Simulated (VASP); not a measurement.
# NaCl (Fm-3m) in VASP: further runs

NaCl is run at these levels: PBE; tasks: relaxation of cell and atoms, single point.

Everything below comes from runs of VASP 6.6.1. Logs are shortened: lines on timing, memory, paths and dates and some standing lists are left out, and cuts for length are marked.

**1. The cell of the first run**

The structure is cubic, space group Fm-3m (No. 225). The conventional cell has a = 5.604 Å, b = 5.604 Å, c = 5.604 Å, α = 90.00°, β = 90.00°, γ = 90.00°. Na (site symmetry m-3m) has 6 Cl at 2.80 Å within 3.7 Å. Cl (site symmetry m-3m) has 6 Na at 2.80 Å within 3.7 Å.

**2. Relaxation of cell and atoms, PBE**

File INCAR:

```
SYSTEM = NaCl
  PREC = Accurate
  ENCUT = 500
  EDIFF = 1E-7
  ISMEAR = 0
  SIGMA = 0.02
  LREAL = .FALSE.
  LASPH = .TRUE.
  NELM = 120
  ALGO = Normal
  ISIF = 3
  LWAVE = .FALSE.
  LCHARG = .FALSE.
  GGA = PE
  IBRION = 2
  NSW = 100
  EDIFFG = -0.002
  GGA_COMPAT = .FALSE.
  NELMIN = 4
```

File KPOINTS:

```
Automatic mesh
0
G
  10 10 10
  0 0 0
```

File POSCAR:

```
NaCl
1.0
    0.0000000000      2.8017500000      2.8017500000
    2.8017500000      0.0000000000      2.8017500000
    2.8017500000      2.8017500000      0.0000000000
Na Cl
1 1
Direct
    0.0000000000      0.0000000000      0.0000000000
    0.5000000000      0.5000000000      0.5000000000
```

Potentials or basis: VASP PAW PBE potentials, release 64 (Na_pv, Cl).

Launch:

```
cat potpaw_PBE.64/Na_pv/POTCAR potpaw_PBE.64/Cl/POTCAR > POTCAR
mpirun -np 1 vasp_std > vasp.out
```

OUTCAR:

```text
SYSTEM = NaCl
   PREC = Accurate
   ENCUT = 500
   EDIFF = 1E-7
   ISMEAR = 0
   LREAL = .FALSE.
   LASPH = .TRUE.
   NELM = 120
   ISIF = 3
   GGA = PE
   IBRION = 2
   NSW = 100
   EDIFFG = -0.002
   NELMIN = 4

 ion  position               nearest neighbor table
   1  0.000  0.000  0.000-
   2  0.500  0.500  0.500-

  LATTYP: Found a face centered cubic cell.
 ALAT       =     5.6035000000

  Lattice vectors:

 A1 = (   0.0000000000,   2.8017500000,   2.8017500000)
 A2 = (   2.8017500000,   0.0000000000,   2.8017500000)
 A3 = (   2.8017500000,   2.8017500000,   0.0000000000)

Analysis of symmetry for initial positions (statically):
=====================================================================
 Subroutine PRICEL returns:
 Original cell was already a primitive cell.

 Routine SETGRP: Setting up the symmetry group for a
 face centered cubic supercell.

 Subroutine GETGRP returns: Found 48 space group operations
 (whereof 48 operations were pure point group operations)
 out of a pool of 48 trial point group operations.

The static configuration has the point symmetry O_h .

Analysis of symmetry for dynamics (positions and initial velocities):
=====================================================================
 Subroutine PRICEL returns:
 Original cell was already a primitive cell.

 Routine SETGRP: Setting up the symmetry group for a
 face centered cubic supercell.

 Subroutine GETGRP returns: Found 48 space group operations
 (whereof 48 operations were pure point group operations)
 out of a pool of 48 trial point group operations.

The dynamic configuration has the point symmetry O_h .

 Subroutine INISYM returns: Found 48 space group operations
 (whereof 48 operations are pure point group operations),
 and found     1 'primitive' translations

----------------------------------------------------------------------------------------

                                     Primitive cell

  volume of cell :      43.9864

  direct lattice vectors                    reciprocal lattice vectors
     0.000000000  2.801750000  2.801750000    -0.178459891  0.178459891  0.178459891
     2.801750000  0.000000000  2.801750000     0.178459891 -0.178459891  0.178459891
     2.801750000  2.801750000  0.000000000     0.178459891  0.178459891 -0.178459891

  length of vectors
     3.962272848  3.962272848  3.962272848     0.309101599  0.309101599  0.309101599

  position of ions in fractional coordinates (direct lattice)
     0.000000000  0.000000000  0.000000000
     0.500000000  0.500000000  0.500000000

  ion indices of the primitive-cell ions
   primitive index   ion index
                 1           1
                 2           2

----------------------------------------------------------------------------------------

 KPOINTS: Automatic mesh

Automatic generation of k-mesh.
 Grid dimensions read from file:
 generate k-points for:   10   10   10

 Generating k-lattice:

  Cartesian coordinates                     Fractional coordinates (reciprocal lattice)
    -0.017845989  0.017845989  0.017845989     0.100000000  0.000000000  0.000000000
     0.017845989 -0.017845989  0.017845989     0.000000000  0.100000000  0.000000000
     0.017845989  0.017845989 -0.017845989     0.000000000  0.000000000  0.100000000

  Length of vectors
     0.030910160  0.030910160  0.030910160

  Shift w.r.t. Gamma in fractional coordinates (k-lattice)
     0.000000000  0.000000000  0.000000000

 Subroutine IBZKPT returns following result:
 ===========================================

 Found     47 irreducible k-points:

 Following reciprocal coordinates:
            Coordinates               Weight
  0.000000  0.000000  0.000000      1.000000
  0.100000  0.000000  0.000000      8.000000
  0.200000  0.000000  0.000000      8.000000
  0.300000  0.000000  0.000000      8.000000
  0.400000  0.000000  0.000000      8.000000
  0.500000  0.000000  0.000000      4.000000
[... 16 lines left out ...]
  0.300000  0.300000  0.000000      6.000000
  0.400000  0.300000  0.000000     24.000000
 [... further k-points ...]
   k-points           NKPTS =     47   k-points in BZ     NKDIM =     47   number of bands    NBANDS=     11
   number of dos      NEDOS =    301   number of ions     NIONS =      2
   total plane-waves  NPLWV =  27000
   dimension x,y,z NGX =    30 NGY =   30 NGZ =   30
   dimension x,y,z NGXF=    60 NGYF=   60 NGZF=   60
   ions per type =               1   1
   NGX,Y,Z   is equivalent  to a cutoff of  12.59, 12.59, 12.59 a.u.
   NGXF,Y,Z  is equivalent  to a cutoff of  25.17, 25.17, 25.17 a.u.
 SYSTEM =  NaCl
   PREC   = accura    normal or accurate (medium, high low for compatibility)
   ISTART =      0    job   : 0-new  1-cont  2-samecut
   ICHARG =      2    charge: 1-file 2-atom 10-const
   ISPIN  =      1    spin polarized calculation?
   LNONCOLLINEAR =      F non collinear calculations
   LSORBIT =      F    spin-orbit coupling
   LASPH  =      T    aspherical Exc in radial PAW
   ENCUT  =  500.0 eV  36.75 Ry    6.06 a.u.   7.22  7.22  7.22*2*pi/ulx,y,z
   NELM   =    120;   NELMIN=  4; NELMDL= -5     # of ELM steps
   EDIFF  = 0.1E-06   stopping-criterion for ELM
   LREAL  =      F    real-space projection
   EDIFFG = -.2E-02   stopping-criterion for IOM
   NSW    =    100    number of steps for IOM
   IBRION =      2    ionic relax: 0-MD 1-quasi-New 2-CG
   NFREE  =      1    steps in history (QN), initial steepest desc. (CG)
   ISIF   =      3    stress and relaxation
   ISYM   =      2    0-nonsym 1-usesym 2-fastsym
   POTIM  = 0.5000    time-step for ionic-motion
   TEBEG  =    0.0;   TEEND  =   0.0 temperature during run
   PSTRESS=    0.0 pullay stress
   NELECT =      14.0000    total number of electrons
   NUPDOWN=      -1.0000    fix difference up-down
   EMIN   =  10.00;   EMAX   =-10.00  energy-range for DOS
   EFERMI =   0.00;   METHOD = LEGACY
   ISMEAR =     0;   SIGMA  =   0.02  broadening in eV -4-tet -1-fermi 0-gaus
   EFERMI_NEDOS =   21; number of points for ismear=-14 and -15
   IALGO  =     38    algorithm
   IMIX   =      4    mixing-type and parameters
     AMIX     =   0.40;   BMIX     =  1.00
     AMIX_MAG =   1.60;   BMIX_MAG =  1.00
  volume/ion in A,a.u.               =      21.99       148.42
  Fermi-wavevector in a.u.,A,eV,Ry     =   1.117750  2.112242 16.998653  1.249366
  Thomas-Fermi vector in A             =   2.254376
   LORBIT       =      0    0 simple, 1 ext, 2 COOP (PROOUT), +10 PAW based schemes
   GGA     = PE    functional components
   LHFCALC =     F    Hartree Fock is set to
   AEXX    =    0.0000 exact exchange contribution
   IVDW    =     0    specifies the selected vdW correction
   LEPSILON=     F    determine dielectric tensor
   LRPA    =     F    only Hartree local field effects (RPA)
 conjugate gradient relaxation of ions
 non-spin polarized calculation
 Gauss-broadening in eV      SIGMA  =   0.02
  energy-cutoff  :      500.00
  volume of cell :       43.99
 maximum number of plane-waves:      1139
 NGX is ok and might be reduce to    30

--------------------------------------- Ionic step        1  -------------------------------------------

 number of electron      14.0000004 magnetization

 Free energy of the ion-electron system (eV)
  ---------------------------------------------------
  ext. energy  EPLUGINS =         0.00000000
  ---------------------------------------------------
  free energy    TOTEN  =        -6.76888232 eV

  energy without entropy =       -6.76888232  energy(sigma->0) =       -6.76888232

------------------------ aborting loop because EDIFF is reached ----------------------------------------

  FORCE on cell =-STRESS in cart. coord.  units (eV):
  Direction    XX          YY          ZZ          XY          YZ          ZX
  --------------------------------------------------------------------------------------
  -------------------------------------------------------------------------------------
  Total        0.3414283      0.3414283      0.3414283     -0.0000000     -0.0000000      0.0000000
  in kB       12.4363222     12.4363222     12.4363222     -0.0000000     -0.0000000      0.0000000
  external PRESSURE =      12.4363222 kB  Pullay stress =       0.0000000 kB

 VOLUME and BASIS-vectors are now :
 -----------------------------------------------------------------------------
  energy-cutoff  :      500.00
  volume of cell :       43.99
      direct lattice vectors                 reciprocal lattice vectors
     0.000000000  2.801750000  2.801750000    -0.178459891  0.178459891  0.178459891
     2.801750000  0.000000000  2.801750000     0.178459891 -0.178459891  0.178459891
     2.801750000  2.801750000  0.000000000     0.178459891  0.178459891 -0.178459891
[... 73 lines left out ...]
 POSITION                                       TOTAL-FORCE (eV/Angst)
 -----------------------------------------------------------------------------------
      0.00000      0.00000      0.00000         0.000000     -0.000000     -0.000000
      2.84596      2.84596      2.84596        -0.000000      0.000000      0.000000
 -----------------------------------------------------------------------------------
    total drift:                               -0.000000      0.000000      0.000000

  FREE ENERGIE OF THE ION-ELECTRON SYSTEM (eV)
  ---------------------------------------------------
  free  energy   TOTEN  =        -6.7765234119 eV

  energy  without entropy=       -6.7765234119  energy(sigma->0) =       -6.77652341

--------------------------------------- Ionic step        4  -------------------------------------------

 number of electron      13.9999992 magnetization

 Free energy of the ion-electron system (eV)
  ---------------------------------------------------
  ext. energy  EPLUGINS =         0.00000000
  ---------------------------------------------------
  free energy    TOTEN  =        -6.77652865 eV

  energy without entropy =       -6.77652865  energy(sigma->0) =       -6.77652865

 E-fermi :  -0.7769     XC(G=0):  -8.0545

 val. band max:       -0.8804574262   @ k =   0.0000   0.0000   0.0000
 cond. band min:       4.1269723103   @ k =   0.0000   0.0000   0.0000
 fundamental gap:      5.0074297365
 Fermi energy:        -0.7768836074

 k-point     1 :       0.0000    0.0000    0.0000
  band No.  band energies     occupation
      1     -21.7509      2.00000
      2     -21.7509      2.00000
      3     -21.7509      2.00000
      4     -13.4821      2.00000
      5      -0.8805      2.00000
      6      -0.8805      2.00000
      7      -0.8805      2.00000
      8       4.1270      0.00000
      9      10.2111      0.00000
     10      10.2111      0.00000
     11      10.2111      0.00000

 k-point     2 :       0.1000    0.0000    0.0000
  band No.  band energies     occupation
      1     -21.7534      2.00000
      2     -21.7511      2.00000
      3     -21.7511      2.00000
      4     -13.4538      2.00000
      5      -1.1168      2.00000
      6      -0.9055      2.00000
      7      -0.9055      2.00000
      8       4.4495      0.00000
      9       9.8244      0.00000
     10      10.3386      0.00000
     11      10.3386      0.00000
[... 295 lines left out ...]
 k-point    24 :       0.4000    0.3000    0.0000
  band No.  band energies     occupation
      1     -21.7668      2.00000
      2     -21.7570      2.00000
      3     -21.7564      2.00000
      4     -13.1856      2.00000
      5      -2.2806      2.00000
      6      -1.4047      2.00000
      7      -1.3317      2.00000
      8       6.8122      0.00000
      9       7.7321      0.00000
     10       9.4254      0.00000
     11      12.0545      0.00000

 [... further k-points ...]

------------------------ aborting loop because EDIFF is reached ----------------------------------------

  FORCE on cell =-STRESS in cart. coord.  units (eV):
  Direction    XX          YY          ZZ          XY          YZ          ZX
  --------------------------------------------------------------------------------------
  -------------------------------------------------------------------------------------
  Total        0.0018112      0.0018112      0.0018112      0.0000000     -0.0000000     -0.0000000
  in kB        0.0630231      0.0630231      0.0630231      0.0000000     -0.0000000     -0.0000000
  external PRESSURE =       0.0630231 kB  Pullay stress =       0.0000000 kB

 VOLUME and BASIS-vectors are now :
 -----------------------------------------------------------------------------
  energy-cutoff  :      500.00
  volume of cell :       46.05
      direct lattice vectors                 reciprocal lattice vectors
     0.000000000  2.844801312  2.844801312    -0.175759199  0.175759199  0.175759199
     2.844801312 -0.000000000  2.844801312     0.175759199 -0.175759199  0.175759199
     2.844801312  2.844801312  0.000000000     0.175759199  0.175759199 -0.175759199

 POSITION                                       TOTAL-FORCE (eV/Angst)
 -----------------------------------------------------------------------------------
      0.00000      0.00000      0.00000        -0.000000     -0.000000     -0.000000
      2.84480      2.84480      2.84480         0.000000      0.000000      0.000000
 -----------------------------------------------------------------------------------
    total drift:                               -0.000000      0.000000      0.000000

  FREE ENERGIE OF THE ION-ELECTRON SYSTEM (eV)
  ---------------------------------------------------
  free  energy   TOTEN  =        -6.7765286535 eV

  energy  without entropy=       -6.7765286535  energy(sigma->0) =       -6.77652865

 reached required accuracy - stopping structural energy minimisation
```

It took 67 s on 1 thread of Intel Xeon 8481C, shared host; peak memory 0.17 GiB.

What came out:

```
Free energy                           : -6.7765 eV
Relaxed volume                        : 23.02 Å³/atom
Relaxed cell                          : a = 4.023 Å, b = 4.023 Å, c = 4.023 Å, α = 60.00°, β = 60.00°, γ = 60.00°
Space group after relaxing (to 0.1 Å) : Fm-3m (No. 225)
Energy gained by relaxing             : 3.8 meV/atom
Ionic steps                           : 4
Pressure after relaxing               : 0.0 GPa
Band gap on the k mesh                : 5.01 eV
```

Step by step:
| step | energy change (eV) | largest force (eV/Å) | pressure (GPa) | volume (Å³) |
| --- | --- | --- | --- | --- |
| 1 | 0.0000 | 0.0000 | 1.24 | 43.99 |
| 2 | -0.0061 | 0.0000 | 0.54 | 45.08 |
| 3 | -0.0076 | 0.0000 | -0.03 | 46.10 |
| 4 | -0.0076 | 0.0000 | 0.01 | 46.05 |

Final structure:
```cif
data_structure
_symmetry_space_group_name_H-M 'P 1'
_symmetry_Int_Tables_number 1
_cell_length_a 4.0232
_cell_length_b 4.0232
_cell_length_c 4.0232
_cell_angle_alpha 60.000
_cell_angle_beta 60.000
_cell_angle_gamma 60.000
_cell_volume 46.05
loop_
_atom_site_label
_atom_site_type_symbol
_atom_site_fract_x
_atom_site_fract_y
_atom_site_fract_z
_atom_site_occupancy
Na1 Na 0.00000 0.00000 0.00000 1
Cl1 Cl 0.50000 0.50000 0.50000 1
```

Levels at points of the mesh, in eV from the valence-band top:
| k point | band 5 | band 6 | band 7 | band 8 | band 9 | band 10 |
| --- | --- | --- | --- | --- | --- | --- |
| (0.00, 0.00, 0.00) | 0.00 | 0.00 | 0.00 | 5.01 | 11.09 | 11.09 |
| (0.50, 0.00, 0.00) | -1.85 | -0.25 | -0.25 | 7.23 | 10.41 | 10.91 |
| (0.50, 0.50, 0.00) | -1.59 | -0.57 | -0.57 | 7.46 | 8.10 | 11.13 |

**3. Single point, PBE**

This run uses another cell than the first one, of 23.10 Å³/atom.

File INCAR:

```
SYSTEM = NaCl
PREC     = Accurate       ! precision mode
ENCUT    = 500            ! plane-wave cutoff, eV
EDIFF    = 1E-6           ! SCF threshold, eV
ISMEAR   = 0              ! smearing method
SIGMA    = 0.02           ! smearing width, eV
LREAL    = .False.        ! projectors in reciprocal space
LASPH    = .True.         ! aspherical terms in the spheres
NELM     = 120            ! most SCF steps
ALGO     = Normal         ! electronic algorithm
ISIF     = 2              ! what is computed and relaxed
LWAVE    = .False.        ! write WAVECAR
LCHARG   = .False.        ! write CHGCAR
GGA      = PE             ! functional
NBANDS   = 14             ! bands
GGA_COMPAT= .False.
```

File KPOINTS:

```
regular mesh
0
Gamma
  10 10 10
  0 0 0
```

File POSCAR:

```
NaCl
1.0
    0.0000000000      2.8479193255      2.8479193255
    2.8479193255      0.0000000000      2.8479193255
    2.8479193255      2.8479193255      0.0000000000
Na Cl
1 1
Direct
    0.0000000000      0.0000000000      0.0000000000
    0.5000000000      0.5000000000      0.5000000000
```

Potentials or basis: VASP PAW PBE potentials, release 64 (Na_pv, Cl).

Launch:

```
cat potpaw_PBE.64/Na_pv/POTCAR potpaw_PBE.64/Cl/POTCAR > POTCAR
mpirun -np 1 vasp_std > vasp.out
```

It used 22 s of CPU time on 1 thread of Intel Xeon 8481C, with other jobs on the host.

The run converged. Its results:

```
Free energy            : -6.7777 eV
Pressure               : 0.0 GPa
Band gap on the k mesh : 5.00 eV
```

Levels at points of the mesh, in eV from the valence-band top:
| k point | band 5 | band 6 | band 7 | band 8 | band 9 | band 10 |
| --- | --- | --- | --- | --- | --- | --- |
| (0.00, 0.00, 0.00) | 0.00 | 0.00 | 0.00 | 4.99 | 11.09 | 11.09 |
| (0.50, 0.00, 0.00) | -1.84 | -0.25 | -0.25 | 7.22 | 10.38 | 10.90 |
| (0.50, 0.50, 0.00) | -1.58 | -0.57 | -0.57 | 7.45 | 8.10 | 11.11 |
